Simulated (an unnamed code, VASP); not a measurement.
# Two plane-wave programs on RbBr

```
CELL_PARAMETERS angstrom
0.00000 3.46083 3.46083
3.46083 0.00000 3.46083
3.46083 3.46083 0.00000
ATOMIC_POSITIONS crystal
Rb 0.00000 0.00000 0.00000
Br 0.50000 0.50000 0.50000
```

Alike in both runs: task single point; functional PBE; k mesh 4 × 4 × 4; no spin polarisation.

```csv
,VASP,unnamed code
version,VASP 6.6.1,unnamed code
potentials or method,"VASP PAW PBE potentials, release 64 (Rb_sv, Br)",plane waves
plane-wave cutoff (eV),500,420
occupations,"gaussian, width 0.01 eV",fixed
valence electrons in the cell,16,16
```

The unnamed code gave:

| Property | Result |
| --- | --- |
| gap on the k mesh at the Fermi level (eV) | 4.29 |
| pressure (GPa) | 0.5 |

Problem. Estimate VASP's values.

Solution. gap on the k mesh at the Fermi level (eV): 4.29; pressure (GPa): 0.6.

How long it took:

- unnamed code: 3.2 s of wall time on 4 threads (processor not recorded), started by `dft run input.yaml --threads 4 --pin off --max-ram 3686MiB --backend cpu --events-out ev --progress --plain --runs-dir out`.

Each time is that of a single run on a host shared with other jobs, which can slow it. A time includes anything else that the run computed. The unnamed code was a development build. These times show the scale of the cost.
